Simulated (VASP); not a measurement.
# SiSe2 (Ibam) in VASP: a series of runs

The runs below take SiSe2 through relaxation of shape and atoms at fixed volume, with r2SCAN.

Everything below comes from runs of VASP 6.6.1. Logs are shortened: lines on timing, memory, paths and dates and some standing lists are left out, and cuts for length are marked.

**1. The cell of the first run**

The structure is orthorhombic, space group Ibam (No. 72). The conventional cell has a = 6.413 Å, b = 9.731 Å, c = 5.885 Å, α = 90.00°, β = 90.00°, γ = 90.00°. Si (site symmetry 222) has 4 Se at 2.29 Å and 2 Si at 2.94 Å within 3.0 Å. Within 3.0 Å of Se (site symmetry m) lie 2 Si at 2.29 Å.

**2. Relaxation of shape and atoms at fixed volume, r2SCAN (30.61 Å³/atom)**

The input, POSCAR:

```
SiSe2
1.0
   -4.8654742546      3.2067357302      2.9426546499
    4.8654742546     -3.2067357302      2.9426546499
    4.8654742546      3.2067357302     -2.9426546499
Si Se
2 4
Direct
    0.2500000000      0.2500000000      0.0000000000
    0.7500000000      0.7500000000      0.0000000000
    0.1988494513      0.8770448906      1.0758943420
    0.8011505487      0.1229551094     -0.0758943420
    0.6988494513      0.6229551094      0.3218045607
    0.3011505487      0.3770448906      0.6781954393
```

The input, INCAR.step1:

```
SYSTEM = SiSe2
ALGO     = Normal         ! electronic algorithm
EDIFF    = 1E-5           ! SCF threshold, eV
EDIFFG   = -0.005         ! ionic threshold
ENCUT    = 550            ! plane-wave cutoff, eV
GGA      = PE             ! functional
GGA_COMPAT= .False.      
IBRION   = 2              ! ionic algorithm
ISIF     = 3              ! what is computed and relaxed
ISMEAR   = 0              ! smearing method
LASPH    = .True.         ! aspherical terms in the spheres
LCHARG   = .False.        ! write CHGCAR
LREAL    = .False.        ! projectors in reciprocal space
LWAVE    = .True.         ! write WAVECAR
NELM     = 120            ! most SCF steps
NELMIN   = 4            
NSW      = 100            ! ionic steps
PREC     = Accurate       ! precision mode
SIGMA    = 0.05           ! smearing width, eV
```

The input, INCAR.step2:

```
SYSTEM = SiSe2
ALGO     = Normal         ! electronic algorithm
EDIFF    = 1E-7           ! SCF threshold, eV
EDIFFG   = -0.01          ! ionic threshold
ENCUT    = 550            ! plane-wave cutoff, eV
GGA_COMPAT= .False.      
IBRION   = 2              ! ionic algorithm
ISIF     = 4              ! what is computed and relaxed
ISMEAR   = 0              ! smearing method
ISTART   = 1            
LASPH    = .True.         ! aspherical terms in the spheres
LCHARG   = .False.        ! write CHGCAR
LMIXTAU  = .True.       
LREAL    = .False.        ! projectors in reciprocal space
LWAVE    = .False.        ! write WAVECAR
METAGGA  = R2SCAN         ! meta-GGA
NELM     = 120            ! most SCF steps
NELMIN   = 4            
NSW      = 60             ! ionic steps
PREC     = Accurate       ! precision mode
SIGMA    = 0.05           ! smearing width, eV
```

The input, KPOINTS:

```
k-points
0
Gamma
  6 6 6
  0 0 0
```

Potentials or basis: VASP PAW PBE potentials, release 64 (Si, Se).

Run with:

```console
$ cat potpaw_PBE.64/Si/POTCAR potpaw_PBE.64/Se/POTCAR > POTCAR
$ cp INCAR.step1 INCAR
$ mpirun -np 1 vasp_std > vasp.out
$ cp INCAR.step2 INCAR
$ mpirun -np 1 vasp_std > vasp.out
```

OUTCAR:

```text
SYSTEM = SiSe2
   EDIFF = 1E-7
   EDIFFG = -0.01
   ENCUT = 550
   IBRION = 2
   ISIF = 4
   ISMEAR = 0
   ISTART = 1
   LASPH = .True.
   LREAL = .False.
   METAGGA = R2SCAN
   NELM = 120
   NELMIN = 4
   NSW = 60
   PREC = Accurate

 ion  position               nearest neighbor table
   1  0.250  0.250  0.000-   4 2.29   5 2.29   6 2.29   3 2.29   2 2.94   2 2.94
   2  0.750  0.750  0.000-   3 2.29   5 2.29   6 2.29   4 2.29   1 2.94   1 2.94
   3  0.199  0.877  0.076-   2 2.29   1 2.29
   4  0.801  0.123  0.924-   1 2.29   2 2.29
   5  0.699  0.623  0.322-   1 2.29   2 2.29
   6  0.301  0.377  0.678-   1 2.29   2 2.29

  LATTYP: Found a body centered orthorhombic cell.
 ALAT       =     5.8853092998
 B/A-ratio  =     1.0897424644
 C/A-ratio  =     1.6534302640

  Lattice vectors:

 A1 = (  -4.8654742546,  -3.2067357302,   2.9426546499)
 A2 = (  -4.8654742546,   3.2067357302,  -2.9426546499)
 A3 = (   4.8654742546,  -3.2067357302,  -2.9426546499)

Analysis of symmetry for initial positions (statically):
=====================================================================
 Subroutine PRICEL returns:
 Original cell was already a primitive cell.

 Routine SETGRP: Setting up the symmetry group for a
 body centered orthorhombic supercell.

 Subroutine GETGRP returns: Found  8 space group operations
 (whereof  4 operations were pure point group operations)
 out of a pool of  8 trial point group operations.

The static configuration has the point symmetry C_2h.
 The point group associated with its full space group is D_2h.

Analysis of symmetry for dynamics (positions and initial velocities):
=====================================================================
 Subroutine PRICEL returns:
 Original cell was already a primitive cell.

 Routine SETGRP: Setting up the symmetry group for a
 body centered orthorhombic supercell.

 Subroutine GETGRP returns: Found  8 space group operations
 (whereof  4 operations were pure point group operations)
 out of a pool of  8 trial point group operations.

The dynamic configuration has the point symmetry C_2h.
 The point group associated with its full space group is D_2h.
[... 170 lines left out ...]
 -----------------------------------------------------------------------------
  energy-cutoff  :      550.00
  volume of cell :      183.65
      direct lattice vectors                 reciprocal lattice vectors
    -4.865474255  3.206735730  2.942654650     0.000000000  0.155921798  0.169914604
     4.865474255 -3.206735730  2.942654650     0.102764905  0.000000000  0.169914604
     4.865474255  3.206735730 -2.942654650     0.102764905  0.155921798  0.000000000

 POSITION                                       TOTAL-FORCE (eV/Angst)
 -----------------------------------------------------------------------------------
      0.00000      0.00000      1.47133         0.000000     -0.000000     -0.000000
      0.00000      0.00000      4.41398         0.000000      0.000000     -0.000000
      3.66900     -1.93142      2.94265         0.014894     -0.017232     -0.000000
      1.19647      5.13816      0.00000        -0.014894      0.017232      0.000000
      1.19647      1.27532      2.94265        -0.014894     -0.017232      0.000000
      3.66900      1.93142      0.00000         0.014894      0.017232     -0.000000
 -----------------------------------------------------------------------------------
    total drift:                                0.000000     -0.000000      0.000000

  FREE ENERGIE OF THE ION-ELECTRON SYSTEM (eV)
  ---------------------------------------------------
  free  energy   TOTEN  =       -77.8722521851 eV

  energy  without entropy=      -77.8722521851  energy(sigma->0) =      -77.87225219

--------------------------------------- Ionic step        2  -------------------------------------------

 number of electron      32.0000001 magnetization

 Free energy of the ion-electron system (eV)
  ---------------------------------------------------
  ext. energy  EPLUGINS =         0.00000000
  ---------------------------------------------------
  free energy    TOTEN  =       -77.87236214 eV

  energy without entropy =      -77.87236214  energy(sigma->0) =      -77.87236214

 E-fermi :   1.1066     XC(G=0):  -8.1844

 val. band max:        0.8973917093   @ k =   0.3333  -0.3333   0.3333
 cond. band min:       3.2012515109   @ k =   0.5000   0.5000   0.5000
 fundamental gap:      2.3038598016
 Fermi energy:         1.1065717990

 k-point     1 :       0.0000    0.0000    0.0000
  band No.  band energies     occupation
      1     -14.0222      2.00000
      2     -12.1990      2.00000
      3     -11.8090      2.00000
      4     -11.6231      2.00000
      5      -6.8867      2.00000
      6      -5.5226      2.00000
[... 541 lines left out ...]
     19       5.2361      0.00000
     20       5.2361      0.00000

 [... further k-points ...]

------------------------ aborting loop because EDIFF is reached ----------------------------------------

  FORCE on cell =-STRESS in cart. coord.  units (eV):
  Direction    XX          YY          ZZ          XY          YZ          ZX
  --------------------------------------------------------------------------------------
  -------------------------------------------------------------------------------------
  Total        0.0504013     -0.0490287     -0.0121937      0.0000000      0.0000000      0.0000000
  in kB        0.4397085     -0.4277334     -0.1063798      0.0000000      0.0000000      0.0000000
  external PRESSURE =      -0.0314682 kB  Pullay stress =       0.0000000 kB

 VOLUME and BASIS-vectors are now :
 -----------------------------------------------------------------------------
  energy-cutoff  :      550.00
  volume of cell :      183.65
      direct lattice vectors                 reciprocal lattice vectors
    -4.867681890  3.205175201  2.942752134     0.000000000  0.155997713  0.169908975
     4.867681890 -3.205175201  2.942752134     0.102718298  0.000000000  0.169908975
     4.867681890  3.205175201 -2.942752134     0.102718298  0.155997713  0.000000000

 POSITION                                       TOTAL-FORCE (eV/Angst)
 -----------------------------------------------------------------------------------
      0.00000      0.00000      1.47138         0.000000      0.000000      0.000000
      0.00000      0.00000      4.41413        -0.000000      0.000000      0.000000
      3.67139     -1.93131      2.94275         0.001817     -0.001784      0.000000
      1.19629      5.13649      0.00000        -0.001817      0.001784     -0.000000
      1.19629      1.27386      2.94275        -0.001817     -0.001784     -0.000000
      3.67139      1.93131     -0.00000         0.001817      0.001784      0.000000
 -----------------------------------------------------------------------------------
    total drift:                                0.000000      0.000000     -0.000000

  FREE ENERGIE OF THE ION-ELECTRON SYSTEM (eV)
  ---------------------------------------------------
  free  energy   TOTEN  =       -77.8723621351 eV

  energy  without entropy=      -77.8723621351  energy(sigma->0) =      -77.87236214

 reached required accuracy - stopping structural energy minimisation
```

OUTCAR.step1:

```text
SYSTEM = SiSe2
   EDIFF = 1E-5
   EDIFFG = -0.005
   ENCUT = 550
   GGA = PE
   IBRION = 2
   ISIF = 3
   ISMEAR = 0
   LASPH = .True.
[... 989 lines left out ...]
  -------------------------------------------------------------------------------------
  Total        0.0141576     -0.0232624     -0.0146225      0.0000000      0.0000000      0.0000000
  in kB        0.1019518     -0.1675179     -0.1053000      0.0000000      0.0000000      0.0000000
  external PRESSURE =      -0.0569554 kB  Pullay stress =       0.0000000 kB
[... 21 lines left out ...]
  FREE ENERGIE OF THE ION-ELECTRON SYSTEM (eV)
  ---------------------------------------------------
  free  energy   TOTEN  =       -27.5962113274 eV

  energy  without entropy=      -27.5962113274  energy(sigma->0) =      -27.59621133

 reached required accuracy - stopping structural energy minimisation
```

OSZICAR.step1:

```text
N       E                     dE             d eps       ncg     rms          rms(c)
DAV:   1     0.174204689662E+03    0.17420E+03   -0.12729E+04  1840   0.136E+03
DAV:   2    -0.129900777204E+02   -0.18719E+03   -0.18093E+03  2560   0.210E+02
DAV:   3    -0.276744256812E+02   -0.14684E+02   -0.14573E+02  2216   0.665E+01
[... 232 lines left out ...]
       N       E                     dE             d eps       ncg     rms          rms(c)
DAV:   1    -0.275962134971E+02   -0.10380E-04   -0.97828E-04  1840   0.154E-01    0.154E-02
DAV:   2    -0.275962135920E+02   -0.94957E-07   -0.36864E-05  1628   0.350E-02    0.597E-03
DAV:   3    -0.275962118827E+02    0.17093E-05   -0.21901E-06   928   0.912E-03    0.354E-03
DAV:   4    -0.275962113274E+02    0.55530E-06   -0.21423E-06   920   0.770E-03
  34 F= -.27596211E+02 E0= -.27596211E+02  d E =-.928854E-05
```

It took 32 min on 1 thread of Intel Xeon 6975P-C (Granite Rapids), shared host; peak memory 0.5 GiB.

What came out:

| Property | Result |
| --- | --- |
| Free energy | -77.8724 eV |
| Energy gained by relaxing | 0.0 meV/atom |
| Ionic steps | 2 |
| Pressure after relaxing | 0.0 GPa |
| Band gap on the k mesh | 2.30 eV (least direct gap 2.37 eV) |

Forces on the atoms (eV/Å):
```
Si   0.000  0.000  0.000
Si   0.000  0.000  0.000
Se   0.002 -0.002  0.000
Se  -0.002  0.002  0.000
Se  -0.002 -0.002  0.000
Se   0.002  0.002  0.000
```

Step by step:
```csv
step,energy change (eV),largest force (eV/Å),pressure (GPa),volume (Å³)
1,0.0000,0.0228,-0.06,183.65
2,-0.0001,0.0025,0.00,183.65
```

Final structure:
```
CELL_PARAMETERS angstrom
-4.86768 3.20518 2.94275
4.86768 -3.20518 2.94275
4.86768 3.20518 -2.94275
ATOMIC_POSITIONS crystal
Si 0.25000 0.25000 0.00000
Si 0.75000 0.75000 0.00000
Se 0.19872 0.87712 0.07584
Se 0.80128 0.12288 0.92416
Se 0.69872 0.62288 0.32160
Se 0.30128 0.37712 0.67840
```

Caveat: the PAW data sets were made with another functional, which shifts forces and pressure a little. r2SCAN opens gaps a little over a GGA but as a rule still falls short of measured ones.

**3. Relaxation of shape and atoms at fixed volume, r2SCAN (30.67 Å³/atom)**

This run uses another cell than the first one, of 30.67 Å³/atom.

The input, POSCAR:

```
SiSe2
1.0
   -4.8478614136      3.2164280547      2.9505947587
    4.8478614136     -3.2164280547      2.9505947587
    4.8478614136      3.2164280547     -2.9505947587
Si Se
2 4
Direct
    0.2500000000      0.2500000000      0.0000000000
    0.7500000000      0.7500000000      0.0000000000
    0.1983201368      0.8763987907      1.0747189274
    0.8016798632      0.1236012093     -0.0747189274
    0.6983201368      0.6236012093      0.3219213461
    0.3016798632      0.3763987907      0.6780786539
```

The input, INCAR.step1:

```
  PREC = Accurate
  ENCUT = 550
  ISMEAR = 0
  SIGMA = 0.05
  LREAL = F
  LASPH = T
  NELM = 120
  GGA = PE
  ALGO = Normal
  EDIFF = 1E-5
  LWAVE = T
  LCHARG = F
  GGA_COMPAT = F
  IBRION = 2
  ISIF = 3
  EDIFFG = -0.005
  NELMIN = 4
  NSW = 100
```

The input, INCAR.step2:

```
  PREC = Accurate
  ENCUT = 550
  EDIFF = 1E-7
  ISMEAR = 0
  SIGMA = 0.05
  LREAL = F
  LASPH = T
  NELM = 120
  ALGO = Normal
  ISIF = 4
  LWAVE = F
  LCHARG = F
  METAGGA = R2SCAN
  LMIXTAU = T
  IBRION = 2
  NSW = 60
  EDIFFG = -0.01
  ISTART = 1
  GGA_COMPAT = F
  NELMIN = 4
```

The input, KPOINTS:

```
Automatic mesh
0
Gamma
  6 6 6
```

Potentials or basis: VASP PAW PBE potentials, release 64 (Si, Se).

Run with:

```console
$ cat potpaw_PBE.64/Si/POTCAR potpaw_PBE.64/Se/POTCAR > POTCAR
$ cp INCAR.step1 INCAR
$ mpirun -np 1 vasp_std > vasp.out
$ cp INCAR.step2 INCAR
$ mpirun -np 1 vasp_std > vasp.out
```

OUTCAR:

```text
PREC = Accurate
   ENCUT = 550
   EDIFF = 1E-7
   ISMEAR = 0
   LREAL = F
   LASPH = T
   NELM = 120
   ISIF = 4
   METAGGA = R2SCAN
   IBRION = 2
   NSW = 60
   EDIFFG = -0.01
   ISTART = 1
   NELMIN = 4

 ion  position               nearest neighbor table
   1  0.250  0.250  0.000-   3 2.29   5 2.29   6 2.29   4 2.29   2 2.95   2 2.95
   2  0.750  0.750  0.000-   4 2.29   5 2.29   6 2.29   3 2.29   1 2.95   1 2.95
   3  0.198  0.876  0.075-   1 2.29   2 2.29
   4  0.802  0.124  0.925-   2 2.29   1 2.29
   5  0.698  0.624  0.322-   1 2.29   2 2.29
   6  0.302  0.376  0.678-   1 2.29   2 2.29

  LATTYP: Found a body centered orthorhombic cell.
 ALAT       =     5.9011895174
 B/A-ratio  =     1.0900948174
 C/A-ratio  =     1.6430115994

  Lattice vectors:

 A1 = (  -4.8478614136,  -3.2164280547,   2.9505947587)
 A2 = (  -4.8478614136,   3.2164280547,  -2.9505947587)
 A3 = (   4.8478614136,  -3.2164280547,  -2.9505947587)

Analysis of symmetry for initial positions (statically):
=====================================================================
[... 189 lines left out ...]
  Direction    XX          YY          ZZ          XY          YZ          ZX
  --------------------------------------------------------------------------------------
  -------------------------------------------------------------------------------------
  Total       -0.2200424     -0.3410222     -0.5236702     -0.0000000      0.0000000      0.0000000
  in kB       -1.9156817     -2.9689275     -4.5590550     -0.0000000      0.0000000      0.0000000
  external PRESSURE =      -3.1478881 kB  Pullay stress =       0.0000000 kB
[... 147 lines left out ...]
--------------------------------------- Ionic step        5  -------------------------------------------

 number of electron      32.0000000 magnetization

 Free energy of the ion-electron system (eV)
  ---------------------------------------------------
  ext. energy  EPLUGINS =         0.00000000
  ---------------------------------------------------
  free energy    TOTEN  =       -77.87210427 eV

  energy without entropy =      -77.87210427  energy(sigma->0) =      -77.87210427

 E-fermi :   1.0872     XC(G=0):  -8.1720

 val. band max:        0.8805617643   @ k =   0.3333  -0.3333   0.3333
 cond. band min:       3.1891025817   @ k =   0.5000   0.5000   0.5000
 fundamental gap:      2.3085408174
 Fermi energy:         1.0871771861

 k-point     1 :       0.0000    0.0000    0.0000
  band No.  band energies     occupation
      1     -14.0388      2.00000
      2     -12.2167      2.00000
      3     -11.8231      2.00000
      4     -11.6401      2.00000
      5      -6.9046      2.00000
      6      -5.5346      2.00000
[... 541 lines left out ...]
     19       5.2193      0.00000
     20       5.2193      0.00000

 [... further k-points ...]

------------------------ aborting loop because EDIFF is reached ----------------------------------------

  FORCE on cell =-STRESS in cart. coord.  units (eV):
  Direction    XX          YY          ZZ          XY          YZ          ZX
  --------------------------------------------------------------------------------------
  -------------------------------------------------------------------------------------
  Total        0.0614706     -0.0242125     -0.0067910      0.0000000      0.0000000      0.0000000
  in kB        0.5351609     -0.2107930     -0.0591223      0.0000000      0.0000000      0.0000000
  external PRESSURE =       0.0884152 kB  Pullay stress =       0.0000000 kB
[... 21 lines left out ...]
  FREE ENERGIE OF THE ION-ELECTRON SYSTEM (eV)
  ---------------------------------------------------
  free  energy   TOTEN  =       -77.8721042725 eV

  energy  without entropy=      -77.8721042725  energy(sigma->0) =      -77.87210427

 reached required accuracy - stopping structural energy minimisation
```

OUTCAR.step1:

```text
PREC = Accurate
   ENCUT = 550
   ISMEAR = 0
   LREAL = F
   LASPH = T
   NELM = 120
   GGA = PE
[... 990 lines left out ...]
  -------------------------------------------------------------------------------------
  Total        0.0294962     -0.0120038     -0.0206226      0.0000000      0.0000000      0.0000000
  in kB        0.2140639     -0.0871158     -0.1496655      0.0000000      0.0000000      0.0000000
  external PRESSURE =      -0.0075725 kB  Pullay stress =       0.0000000 kB
[... 21 lines left out ...]
  FREE ENERGIE OF THE ION-ELECTRON SYSTEM (eV)
  ---------------------------------------------------
  free  energy   TOTEN  =       -27.5963934972 eV

  energy  without entropy=      -27.5963934972  energy(sigma->0) =      -27.59639350

 reached required accuracy - stopping structural energy minimisation
```

Run time: 58 min. Hardware: 1 thread of Intel Xeon 6975P-C (Granite Rapids), shared host; peak memory 0.5 GiB.

Results:

```yaml
Free_energy: -77.8721 eV
Energy_gained_by_relaxing: 0.2 meV/atom
Ionic_steps: 5
Pressure_after_relaxing: 0.0 GPa
Largest_force_after_relaxing: 0.006 eV/Å
Band_gap_on_the_k_mesh: 2.31 eV (least direct gap 2.37 eV)
```

Forces on the atoms (eV/Å):
```
Si   0.000  0.000  0.000
Si   0.000  0.000  0.000
Se  -0.001  0.006  0.000
Se   0.001 -0.006  0.000
Se   0.001  0.006  0.000
Se  -0.001 -0.006  0.000
```

Step by step:
```csv
step,energy change (eV),largest force (eV/Å),pressure (GPa),volume (Å³)
1,0.0000,0.0864,-0.31,184.03
2,-0.0012,0.0166,-0.08,184.03
3,-0.0013,0.0085,0.00,184.03
4,-0.0013,0.0105,0.01,184.03
5,-0.0014,0.0057,0.01,184.03
```

Final structure:
```
Si Se
1.0
    -4.85887    3.21698    2.94340
     4.85887   -3.21698    2.94340
     4.85887    3.21698   -2.94340
Si Se
2 4
Direct
  0.25000 0.25000 0.00000
  0.75000 0.75000 0.00000
  0.19775 0.87682 0.07457
  0.80225 0.12318 0.92543
  0.69775 0.62318 0.32093
  0.30225 0.37682 0.67907
```

Caveat: the PAW data sets were made with another functional, which shifts forces and pressure a little. r2SCAN opens gaps a little over a GGA but as a rule still falls short of measured ones.
